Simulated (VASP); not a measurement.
## Al: single point with PBEsol

Al:

```
Al
1.0
    -1.60632    1.60632   -1.60632
    -1.60632   -1.60632    1.60632
    -0.16063    6.26464    6.58590
Al
4
Direct
  0.00000 0.91250 0.87500
  0.50000 0.48750 0.12500
  0.00000 0.96250 0.37500
  0.50000 0.43750 0.62500
```

```json
{
  "Program": "VASP 6.6.1",
  "Task": "single point",
  "Functional": "PBEsol",
  "Potentials or basis": "VASP PAW PBE potentials, release 64 (Al)",
  "Cutoff": "500 eV",
  "k mesh": "16 × 16 × 5",
  "Occupations": "gaussian, width 0.15 eV",
  "Spin": "no spin polarisation",
  "Dipole correction": "no",
  "Further INCAR settings": "ALGO = Normal; EDIFF = 1e-06; NBANDS = 14"
}
```

```json
{
  "Pressure": "0.1 GPa",
  "Largest force": "0.177 eV/Å",
  "Band gap on the k mesh": "zero (bands 6 and 7 overlap by 6.52 eV)"
}
```

Forces in eV/Å, atoms in the order of the input:
```
Al  -0.154  0.026 -0.084
Al   0.154 -0.026  0.084
Al  -0.008 -0.012  0.007
Al   0.008  0.012 -0.007
```

Stress tensor (GPa, compression positive):
```
-0.08  0.53  0.43
 0.53 -0.01  0.07
 0.43  0.07  0.52
```

Levels at points of the mesh, in eV from the Fermi level:
```tsv
k point	band 2	band 3	band 4	band 5	band 6	band 7	band 8	band 9	band 10	band 11
(0.00, 0.00, 0.00)	-9.30	-9.30	-4.29	-3.84	4.28	4.29	8.15	8.27	9.48	9.49
(0.50, 0.00, 0.00)	-5.80	-4.29	-4.29	-3.84	-3.84	0.68	0.71	1.34	1.35	7.53
(0.00, 0.50, 0.00)	-5.76	-4.40	-4.18	-4.06	-3.61	0.47	0.65	1.46	1.54	7.51
(0.50, 0.50, 0.00)	-3.84	-2.70	-2.65	-2.09	-2.03	1.53	1.88	2.24	2.84	3.07
```

Run time: 6.4 min on 1 thread of Oxide Virtual Turin-like Processor (shared host), peak memory 0.45 GiB.

Caveat: the PAW data sets were made with another functional, which shifts forces and pressure a little.
